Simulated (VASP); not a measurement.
# BP (P1) in VASP: a series of runs

BP is run at these levels: r2SCAN; tasks: single point.

All numbers are computed with VASP 6.6.1; they aren't measurements. Logs are shortened: lines on timing, memory, paths and dates and some standing lists are left out, and cuts for length are marked.

## Step 1: The cell of the first run

The typed cell holds 16 atoms: a = 6.096 Å, b = 6.096 Å, c = 6.096 Å, α = 60.00°, β = 60.00°, γ = 60.00°.

## Step 2: Single point, r2SCAN

Input file POSCAR:

```
BP
1.0
    0.0000000000      4.3108489554      4.3108489554
    4.3108489554      0.0000000000      4.3108489554
    4.3108489554      4.3108489554      0.0000000000
B P
8 8
Direct
   -0.0268077126      0.0173415958     -0.0158307565
   -0.0557897070      0.0136657537      0.5282750622
    0.0387321620      0.4720178139     -0.0022196324
   -0.0057501435      0.5075802986      0.4855472835
    0.5047356153      0.0001266572      0.0065810703
    0.5236031286     -0.0056376366      0.5023771471
    0.4905781951      0.5303374170     -0.0139500364
    0.5005894482      0.5102810427      0.4968873932
    0.2552888100      0.2410305976      0.2484258927
    0.2542849474      0.2457112302      0.7305732659
    0.2556300421      0.7373430461      0.2622456764
    0.2442146572      0.7550288896      0.7651340917
    0.7434532115      0.2662063811      0.2502025729
    0.7472256702      0.2458369595      0.7415462785
    0.7537655653      0.7450097494      0.2552512304
    0.7566455085      0.7478790218      0.7509250576
```

Input file INCAR.step1:

```
  PREC = Accurate
  ENCUT = 520
  ISMEAR = -1
  SIGMA = 0.052
  LREAL = Auto
  LASPH = T
  NELM = 80
  NBANDS = 46
  GGA = PE
  ALGO = Normal
  EDIFF = 1E-4
  LWAVE = T
  LCHARG = F
```

Input file INCAR.step2:

```
  PREC = Accurate
  ENCUT = 520
  EDIFF = 1E-7
  ISMEAR = -1
  SIGMA = 0.052
  LREAL = Auto
  LASPH = T
  NELM = 80
  ALGO = Normal
  ISIF = 2
  LWAVE = F
  LCHARG = F
  METAGGA = R2SCAN
  LMIXTAU = T
  NBANDS = 46
  ISTART = 1
```

Input file KPOINTS:

```
regular mesh
0
Gamma
  4 4 4
```

Potentials or basis: VASP PAW PBE potentials, release 64 (B, P).

The run is started by

```sh
$ cat potpaw_PBE.64/B/POTCAR potpaw_PBE.64/P/POTCAR > POTCAR
$ cp INCAR.step1 INCAR
$ mpirun -np 1 vasp_std > vasp.out
$ cp INCAR.step2 INCAR
$ mpirun -np 1 vasp_std > vasp.out
```

OUTCAR:

```text
PREC = Accurate
   ENCUT = 520
   EDIFF = 1E-7
   ISMEAR = -1
   LREAL = Auto
   LASPH = T
   NELM = 80
   ISIF = 2
   METAGGA = R2SCAN
   ISTART = 1

 ion  position               nearest neighbor table
   1  0.973  0.017  0.984-  14 2.02  12 2.09  15 2.13  10 2.20  13 2.23  11 2.42
   2  0.944  0.014  0.528-  14 1.93  16 1.97  13 2.08  12 2.32   9 2.34  11 2.35
   3  0.039  0.472  0.998-   9 2.02  12 2.12  10 2.14  13 2.18  16 2.28  15 2.29
   4  0.994  0.508  0.486-  15 2.03  11 2.12   9 2.17  10 2.18  16 2.18  14 2.19
   5  0.505  0.000  0.007-   9 2.08  14 2.11  15 2.15  16 2.19  11 2.21  10 2.27
   6  0.524  0.994  0.502-  10 2.08  16 2.08  13 2.13  15 2.14  12 2.24   9 2.25
   7  0.491  0.530  0.986-  12 2.02  16 2.09  11 2.09  13 2.23   9 2.27  14 2.28
   8  0.501  0.510  0.497-  11 2.07  15 2.10  13 2.12  14 2.12  10 2.21  12 2.21
   9  0.255  0.241  0.248-   3 2.02   5 2.08   4 2.17   6 2.25   7 2.27   2 2.34  10 2.95
  10  0.254  0.246  0.731-   6 2.08   3 2.14   4 2.18   1 2.20   8 2.21   5 2.27  12 2.92  11 2.93
                             9 2.95
  11  0.256  0.737  0.262-   8 2.07   7 2.09   4 2.12   5 2.21   2 2.35   1 2.42  13 2.92  10 2.93

  12  0.244  0.755  0.765-   7 2.02   1 2.09   3 2.12   8 2.21   6 2.24   2 2.32  10 2.92
  13  0.743  0.266  0.250-   2 2.08   8 2.12   6 2.13   3 2.18   1 2.23   7 2.23  11 2.92  14 2.95

  14  0.747  0.246  0.742-   2 1.93   1 2.02   5 2.11   8 2.12   4 2.19   7 2.28  13 2.95
  15  0.754  0.745  0.255-   4 2.03   8 2.10   1 2.13   6 2.14   5 2.15   3 2.29
  16  0.757  0.748  0.751-   2 1.97   6 2.08   7 2.09   4 2.18   5 2.19   3 2.28

  LATTYP: Found a face centered cubic cell.
 ALAT       =     8.6216979108

  Lattice vectors:

 A1 = (   0.0000000000,   4.3108489554,   4.3108489554)
 A2 = (   4.3108489554,   0.0000000000,   4.3108489554)
 A3 = (   4.3108489554,   4.3108489554,   0.0000000000)

Analysis of symmetry for initial positions (statically):
=====================================================================
 Subroutine PRICEL returns:
 Original cell was already a primitive cell.

 Routine SETGRP: Setting up the symmetry group for a
 face centered cubic supercell.

 Subroutine GETGRP returns: Found  1 space group operations
 (whereof  1 operations were pure point group operations)
 out of a pool of 48 trial point group operations.

The static configuration has the point symmetry C_1 .

Analysis of symmetry for dynamics (positions and initial velocities):
=====================================================================
 Subroutine PRICEL returns:
 Original cell was already a primitive cell.

 Routine SETGRP: Setting up the symmetry group for a
 face centered cubic supercell.

 Subroutine GETGRP returns: Found  1 space group operations
 (whereof  1 operations were pure point group operations)
 out of a pool of 48 trial point group operations.

The dynamic configuration has the point symmetry C_1 .

 Subroutine INISYM returns: Found  1 space group operations
 (whereof  1 operations are pure point group operations),
 and found     1 'primitive' translations

----------------------------------------------------------------------------------------

                                     Primitive cell

  volume of cell :     160.2206

  direct lattice vectors                    reciprocal lattice vectors
     0.000000000  4.310848955  4.310848955    -0.115986434  0.115986434  0.115986434
     4.310848955  0.000000000  4.310848955     0.115986434 -0.115986434  0.115986434
     4.310848955  4.310848955  0.000000000     0.115986434  0.115986434 -0.115986434

  length of vectors
     6.096461058  6.096461058  6.096461058     0.200894398  0.200894398  0.200894398

  position of ions in fractional coordinates (direct lattice)
     0.973192287  0.017341596  0.984169243
     0.944210293  0.013665754  0.528275062
     0.038732162  0.472017814  0.997780368
     0.994249856  0.507580299  0.485547283
     0.504735615  0.000126657  0.006581070
     0.523603129  0.994362363  0.502377147
[... 8 lines left out ...]
     0.753765565  0.745009749  0.255251230
     0.756645509  0.747879022  0.750925058

  ion indices of the primitive-cell ions
   primitive index   ion index
                 1           1
                 2           2
                 3           3
                 4           4
                 5           5
                 6           6
[... 8 lines left out ...]
                15          15
                16          16

----------------------------------------------------------------------------------------

 KPOINTS: regular mesh

Automatic generation of k-mesh.
 Grid dimensions read from file:
 generate k-points for:    4    4    4

 Generating k-lattice:

  Cartesian coordinates                     Fractional coordinates (reciprocal lattice)
    -0.028996609  0.028996609  0.028996609     0.250000000  0.000000000  0.000000000
[... 69 lines left out ...]
   METAGGA = R2SCAN    functional components
   LHFCALC =     F    Hartree Fock is set to
   AEXX    =    0.0000 exact exchange contribution
   IVDW    =     0    specifies the selected vdW correction
   LEPSILON=     F    determine dielectric tensor
   LRPA    =     F    only Hartree local field effects (RPA)
 non-spin polarized calculation
  energy-cutoff  :      520.00
  volume of cell :      160.22
 maximum number of plane-waves:      4338
 NGX is ok and might be reduce to    48
   NGX = 23   NGY = 23   NGZ = 23

 number of electron      63.9999999 magnetization

 Free energy of the ion-electron system (eV)
  ---------------------------------------------------
  ext. energy  EPLUGINS =         0.00000000
  ---------------------------------------------------
  free energy    TOTEN  =      -118.35830413 eV

  energy without entropy =     -118.28622861  energy(sigma->0) =     -118.32226637

 E-fermi :   9.7401     XC(G=0): -12.6797

 val. band max:        9.7384906035   @ k =   0.0000   0.5000   0.2500
 cond. band min:       9.7455980495   @ k =   0.2500   0.2500  -0.2500
 fundamental gap:      0.0071074459
 Fermi energy:         9.7400862964

 k-point     1 :       0.0000    0.0000    0.0000
  band No.  band energies     occupation
      1      -8.1813      2.00000
      2      -3.5891      2.00000
      3      -3.4824      2.00000
      4      -3.4235      2.00000
      5      -3.3967      2.00000
      6      -1.7554      2.00000
[... 36 lines left out ...]
     43      11.8268      0.00000
     44      12.7427      0.00000

 k-point     2 :       0.2500    0.0000    0.0000
  band No.  band energies     occupation
      1      -7.8343      2.00000
      2      -5.1086      2.00000
      3      -3.6459      2.00000
      4      -3.4712      2.00000
      5      -3.2874      2.00000
      6      -2.6164      2.00000
[... 36 lines left out ...]
     43      13.7379      0.00000
     44      14.0687      0.00000

 k-point     3 :       0.0000    0.2500    0.0000
  band No.  band energies     occupation
      1      -7.8312      2.00000
      2      -5.1224      2.00000
      3      -3.6376      2.00000
      4      -3.5231      2.00000
      5      -3.2940      2.00000
      6      -2.5890      2.00000
[... 36 lines left out ...]
     43      13.7241      0.00000
     44      13.9871      0.00000

 k-point     4 :       0.0000    0.0000    0.2500
  band No.  band energies     occupation
      1      -7.8333      2.00000
      2      -5.1131      2.00000
      3      -3.6281      2.00000
      4      -3.4864      2.00000
      5      -3.3056      2.00000
      6      -2.5475      2.00000
[... 882 lines left out ...]
     43      14.4949      0.00000
     44      14.8418      0.00000

 k-point    23 :       0.2500    0.5000    0.5000
  band No.  band energies     occupation
      1      -6.9212      2.00000
      2      -6.0009      2.00000
      3      -4.9982      2.00000
      4      -4.2533      2.00000
      5      -4.0561      2.00000
      6      -2.5909      2.00000
[... 36 lines left out ...]
     43      14.5826      0.00000
     44      14.7882      0.00000

 k-point    24 :       0.5000    0.0000    0.2500
  band No.  band energies     occupation
      1      -6.9219      2.00000
      2      -5.9801      2.00000
      3      -5.0346      2.00000
      4      -4.3107      2.00000
      5      -4.0049      2.00000
      6      -2.5314      2.00000
[... 36 lines left out ...]
     43      14.6092      0.00000
     44      14.8910      0.00000

 [... further k-points ...]

 [bands above 44 left out]

------------------------ aborting loop because EDIFF is reached ----------------------------------------

  FORCE on cell =-STRESS in cart. coord.  units (eV):
  Direction    XX          YY          ZZ          XY          YZ          ZX
  --------------------------------------------------------------------------------------
  -------------------------------------------------------------------------------------
  Total        3.3724660      3.1689603      2.6747183      0.1809229     -0.3165369      0.0756473
  in kB       33.7240514     31.6890311     26.7467002      1.8091963     -3.1653121      0.7564597
  external PRESSURE =      30.7199276 kB  Pullay stress =       0.0000000 kB

 VOLUME and BASIS-vectors are now :
 -----------------------------------------------------------------------------
  energy-cutoff  :      520.00
  volume of cell :      160.22
      direct lattice vectors                 reciprocal lattice vectors
     0.000000000  4.310848955  4.310848955    -0.115986434  0.115986434  0.115986434
     4.310848955  0.000000000  4.310848955     0.115986434 -0.115986434  0.115986434
     4.310848955  4.310848955  0.000000000     0.115986434  0.115986434 -0.115986434

 POSITION                                       TOTAL-FORCE (eV/Angst)
 -----------------------------------------------------------------------------------
      4.31736      8.43789      4.27004        -0.062963      0.168887      0.357485
      2.33623      6.34766      4.12926        -1.199615      0.046114      0.839156
      6.33608      4.46825      2.20177        -0.143651     -0.467608     -0.110497
      4.28122      6.37918      6.47416        -0.281851      0.717655      0.348876
      0.02892      2.20421      2.17639         0.173033      0.025489     -0.561222
      6.45222      4.42285      6.54372         0.256445     -0.609892     -0.059415
[... 8 lines left out ...]
      4.31197      4.34972      6.46099         0.480593     -0.007530      0.298651
      6.46112      6.49891      6.48578        -0.129634      0.140648     -0.448780
 -----------------------------------------------------------------------------------
    total drift:                               -0.001729      0.003175     -0.001385

  FREE ENERGIE OF THE ION-ELECTRON SYSTEM (eV)
  ---------------------------------------------------
  free  energy   TOTEN  =      -118.3583041330 eV

  energy  without entropy=     -118.2862286094  energy(sigma->0) =     -118.32226637
```

Run time: 18 min. Hardware: 1 thread of AMD EPYC 9R45 (Zen 5), shared host; peak memory 0.39 GiB.

Results:

| Item | Value |
| --- | --- |
| Free energy | -118.3583 eV |
| Pressure | 3.1 GPa |
| Largest force | 1.465 eV/Å |
| Band gap on the k mesh | zero (band 32 reaches 10.31 eV, above the bottom of band 33 at 9.20 eV) |

Forces in eV/Å, atoms in the order of the input:
```
B   -0.063  0.169  0.357
B   -1.200  0.046  0.839
B   -0.144 -0.468 -0.110
B   -0.282  0.718  0.349
B    0.173  0.025 -0.561
B    0.256 -0.610 -0.059
B    0.655  0.453 -0.195
B    0.111 -0.849  0.015
P   -0.305 -0.223  0.165
P    0.490  0.301 -0.353
P    0.059 -0.064  0.168
P   -0.132  0.304 -0.416
P   -0.867  0.091  0.106
P    0.896 -0.027 -0.154
P    0.481 -0.008  0.299
P   -0.130  0.141 -0.449
```

Caveat: the PAW data sets were made with another functional, which shifts forces and pressure a little.

## Step 3: Single point, r2SCAN

Input file POSCAR:

```
BP
1.0
    0.0000000000      4.3108489554      4.3108489554
    4.3108489554      0.0000000000      4.3108489554
    4.3108489554      4.3108489554      0.0000000000
B P
8 8
Direct
   -0.0421843822      0.0359190270     -0.0351108335
   -0.0728956183      0.0203045852      0.5196649252
    0.0674887947      0.4503500401     -0.0155243203
    0.0118772429      0.5028401650      0.4735981291
    0.4988606704     -0.0071920868      0.0243186437
    0.5324149660      0.0024061386      0.4984569216
    0.4764048848      0.5583200722     -0.0050998075
    0.4872467168      0.5361561084      0.4831433487
    0.2620846872      0.2323886804      0.2432092868
    0.2544228553      0.2405146900      0.7189093221
    0.2604557737      0.7279154367      0.2732984877
    0.2382616535      0.7544945401      0.7835834739
    0.7437627793      0.2769002144      0.2442989794
    0.7370498324      0.2467102214      0.7394695414
    0.7560903974      0.7455692680      0.2618295170
    0.7621067298      0.7409190239      0.7551387287
```

Input file INCAR.step1:

```
ALGO = Normal
EDIFF = 1E-4
ENCUT = 520
GGA = PE
ISMEAR = -1
LASPH = True
LCHARG = False
LREAL = Auto
LWAVE = True
NBANDS = 46
NELM = 80
PREC = Accurate
SIGMA = 0.052
```

Input file INCAR.step2:

```
ALGO = Normal
EDIFF = 1E-7
ENCUT = 520
ISIF = 2
ISMEAR = -1
ISTART = 1
LASPH = True
LCHARG = False
LMIXTAU = True
LREAL = Auto
LWAVE = False
METAGGA = R2SCAN
NBANDS = 46
NELM = 80
PREC = Accurate
SIGMA = 0.052
```

Input file KPOINTS:

```
k-points
0
Gamma
  4 4 4
```

Potentials or basis: VASP PAW PBE potentials, release 64 (B, P).

The run is started by

```sh
$ cat potpaw_PBE.64/B/POTCAR potpaw_PBE.64/P/POTCAR > POTCAR
$ cp INCAR.step1 INCAR
$ mpirun -np 1 vasp_std > vasp.out
$ cp INCAR.step2 INCAR
$ mpirun -np 1 vasp_std > vasp.out
```

Run time: 18 min. Hardware: 1 thread of AMD EPYC 9R45 (Zen 5), shared host; peak memory 0.39 GiB.

Results (log left out):

- Free energy: -118.3584 eV
- Pressure: 6.8 GPa
- Largest force: 1.257 eV/Å
- Band gap on the k mesh: zero (band 32 reaches 10.25 eV, above the bottom of band 33 at 9.36 eV)

Forces in eV/Å, atoms in the order of the input:
```
B   -0.133  0.412  0.258
B   -0.866 -0.075  0.838
B   -0.040 -1.168  0.066
B   -0.029  0.473 -0.043
B   -0.396  0.011  0.212
B   -0.233 -0.153  0.247
B   -0.188  0.461 -0.152
B    0.252  0.913  0.376
P    0.154 -0.083  0.014
P    0.985  0.090 -0.776
P    0.864 -0.767  0.264
P   -0.536  0.058 -0.767
P   -1.210 -0.027  0.026
P    0.361 -0.362 -0.538
P    1.183  0.000  0.392
P   -0.169  0.216 -0.417
```

Stress tensor (GPa, compression positive):
```
 5.31  0.27  0.12
 0.27 10.61 -0.22
 0.12 -0.22  4.34
```

Levels at points of the mesh, in eV from the Fermi level:
```
           k point  band 30  band 31  band 32  band 33  band 34  band 35
(0.00, 0.00, 0.00)     0.15     0.24     0.52     0.59     0.91     0.98
(0.50, 0.00, 0.00)    -0.68    -0.35    -0.19    -0.01     0.16     0.43
(0.00, 0.50, 0.00)    -0.57    -0.31    -0.20    -0.14     0.14     0.38
(0.00, 0.00, 0.50)    -0.80    -0.60    -0.21    -0.04     0.26     0.31
(0.50, 0.50, 0.50)    -0.95    -0.37    -0.17     0.07     0.27     0.32
(0.50, 0.50, 0.00)    -1.21    -0.83    -0.60    -0.12     0.42     1.65
(0.00, 0.50, 0.50)    -0.88    -0.79    -0.64    -0.37    -0.19     1.66
(0.50, 0.00, 0.50)    -1.05    -0.87    -0.61    -0.22     0.16     1.67
```

Caveat: the PAW data sets were made with another functional, which shifts forces and pressure a little.

## Step 4: Single point, r2SCAN

Input file POSCAR:

```
BP
1.0
    0.0000000000      4.3108489554      4.3108489554
    4.3108489554      0.0000000000      4.3108489554
    4.3108489554      4.3108489554      0.0000000000
B P
8 8
Direct
   -0.0427188477      0.0480017978     -0.0513324643
   -0.0594854987      0.0243443927      0.4844702335
    0.0759981394      0.4499268056     -0.0449893981
    0.0352242683      0.4899411976      0.4697767240
    0.5027746327     -0.0173577179      0.0311492009
    0.5431554258      0.0130371072      0.4855398604
    0.4711846833      0.5695792234      0.0095366366
    0.4893512906      0.5557899441      0.4824013835
    0.2664113292      0.2267117243      0.2387977428
    0.2461147470      0.2361728538      0.7187360383
    0.2573676349      0.7298854663      0.2824492374
    0.2324087460      0.7467336558      0.8008519982
    0.7503578839      0.2800623526      0.2319957183
    0.7212541038      0.2488311493      0.7408291344
    0.7539787484      0.7543468894      0.2715494122
    0.7667029242      0.7307464336      0.7613645326
```

Input file INCAR.step1:

```
SYSTEM = BP
  PREC = Accurate
  ENCUT = 520
  ISMEAR = -1
  SIGMA = 0.052
  LREAL = Auto
  LASPH = .TRUE.
  NELM = 100
  NBANDS = 46
  GGA = PE
  ALGO = Normal
  EDIFF = 1E-4
  LWAVE = .TRUE.
  LCHARG = .FALSE.
```

Input file INCAR.step2:

```
SYSTEM = BP
  PREC = Accurate
  ENCUT = 520
  EDIFF = 1E-6
  ISMEAR = -1
  SIGMA = 0.052
  LREAL = Auto
  LASPH = .TRUE.
  NELM = 100
  ALGO = Normal
  ISIF = 2
  LWAVE = .FALSE.
  LCHARG = .FALSE.
  METAGGA = R2SCAN
  LMIXTAU = .TRUE.
  NBANDS = 46
  ISTART = 1
```

Input file KPOINTS:

```
Automatic mesh
0
G
  4 4 4
  0 0 0
```

The run is started by

```sh
$ cat potpaw_PBE.64/B/POTCAR potpaw_PBE.64/P/POTCAR > POTCAR
$ cp INCAR.step1 INCAR
$ mpirun -np 1 vasp_std > vasp.out
$ cp INCAR.step2 INCAR
$ mpirun -np 1 vasp_std > vasp.out
```

Wall time 17 min (1 thread of AMD EPYC 9R45 (Zen 5), shared host); peak memory 0.39 GiB.

The run converged. Its results:

| Quantity | Value |
| --- | --- |
| Free energy | -118.8373 eV |
| Pressure | 7.8 GPa |
| Largest force | 1.725 eV/Å |
| Band gap on the k mesh | zero (band 32 reaches 10.12 eV, above the bottom of band 33 at 9.26 eV) |

Forces on the atoms (eV/Å):
```
B   -0.129  0.319  0.247
B    0.140  0.477  0.094
B    0.545 -0.499  0.351
B   -0.077 -0.489 -0.140
B   -0.757  0.158  0.934
B   -0.223  0.211  0.428
B   -1.090 -0.279 -0.149
B    0.405  1.589  0.535
P    0.742 -0.595 -0.186
P    0.346 -0.062 -0.917
P    1.646 -0.212  0.235
P   -0.928  0.106 -0.749
P   -1.046 -0.534 -0.235
P   -1.087 -0.478 -0.967
P    1.351  0.187  0.120
P    0.162  0.102  0.399
```

Stress tensor (GPa, compression positive):
```
 4.43  2.15  0.68
 2.15 10.88 -0.05
 0.68 -0.05  8.00
```

Levels at points of the mesh, in eV from the Fermi level:
```tsv
k point	band 30	band 31	band 32	band 33	band 34	band 35
(0.00, 0.00, 0.00)	0.05	0.32	0.40	0.69	0.95	1.02
(0.50, 0.00, 0.00)	-0.93	-0.53	-0.08	-0.04	0.31	0.37
(0.00, 0.50, 0.00)	-0.79	-0.50	-0.27	-0.08	0.27	0.56
(0.00, 0.00, 0.50)	-1.04	-0.59	-0.42	0.02	0.28	0.63
(0.50, 0.50, 0.50)	-0.92	-0.49	-0.20	0.19	0.29	0.39
(0.50, 0.50, 0.00)	-1.11	-0.71	-0.47	-0.12	0.83	1.65
(0.00, 0.50, 0.50)	-0.88	-0.68	-0.65	-0.46	0.01	1.61
(0.50, 0.00, 0.50)	-1.00	-0.84	-0.51	-0.15	0.21	1.62
```

Caveat: the PAW data sets were made with another functional, which shifts forces and pressure a little.
